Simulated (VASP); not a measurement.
Set up this calculation in VASP 6.6.1, as the native input.

- Task: single point
- Functional: PBE
- Potentials or basis: VASP PAW PBE potentials, release 64 (Ge_d, Pd)
- Cutoff: 410 eV
- k mesh: 3 × 2 × 2
- Occupations: gaussian, width 0.1 eV
- Spin: no spin polarisation
- Dipole correction: no
- Further INCAR settings: ALGO = Normal; EDIFF = 1e-06; NBANDS = 104

The structure of Ge8Pd7 (a cell with a defect) lies in POSCAR:

```
Ge8Pd7
1.0
    5.7558680000      0.0000000000      0.0000000000
    0.0000000000      6.9305360000      0.0000000000
    0.0000000000      0.0000000000      6.2307130000
Ge Pd
8 7
Direct
    0.2236927602      0.1243773930      0.5486980383
    0.3269274070      0.3517335456      0.0894427331
    0.6598208993      0.1242903868      0.9444469678
    0.8029669895      0.3652009022      0.4224632077
    0.1637210930      0.6243945634      0.5796993057
    0.3268765024      0.8970656815      0.0895006719
    0.6952909622      0.6243607998      0.9236849779
    0.8026858851      0.8836470945      0.4224667386
    0.4868143258      0.3876394264      0.6863933550
    0.0005139103      0.1243146273      0.1944382609
    0.9935728199      0.3552073029      0.8115780650
    0.0099871992      0.6244394373      0.1910352796
    0.4867429204      0.8610687543      0.6866498264
    0.5070564509      0.6243833089      0.3022613945
    0.9935948844      0.8936161648      0.8115639414
```

One way to write it, as run:

INCAR

```
SYSTEM = Ge8Pd7
  ALGO = Normal
  EDIFF = 1E-6
  ENCUT = 410
  GGA = PE
  GGA_COMPAT = .FALSE.
  ISIF = 2
  ISMEAR = 0
  LASPH = .TRUE.
  LCHARG = .FALSE.
  LREAL = .FALSE.
  LWAVE = .FALSE.
  NBANDS = 104
  NELM = 120
  PREC = Accurate
  SIGMA = 0.1
```

KPOINTS

```
k-points
0
G
  3 2 2
  0 0 0
```

Potentials or basis: VASP PAW PBE potentials, release 64 (Ge_d, Pd).

Command:

```sh
$ cat potpaw_PBE.64/Ge_d/POTCAR potpaw_PBE.64/Pd/POTCAR > POTCAR
$ mpirun -np 1 vasp_std > vasp.out
```

Results of the run:

```yaml
Pressure: 4.0 GPa
Largest_force: 0.024 eV/Å
Band_gap_on_the_k_mesh: zero (bands 91 and 92 overlap by 0.89 eV)
```

Caveat: the k points lie up to 0.50 Å⁻¹ apart, too coarse for converged energies and pressures of a metal.

It took 4.1 min on 1 thread of Intel Xeon 8481C (shared host), peak memory 0.32 GiB.
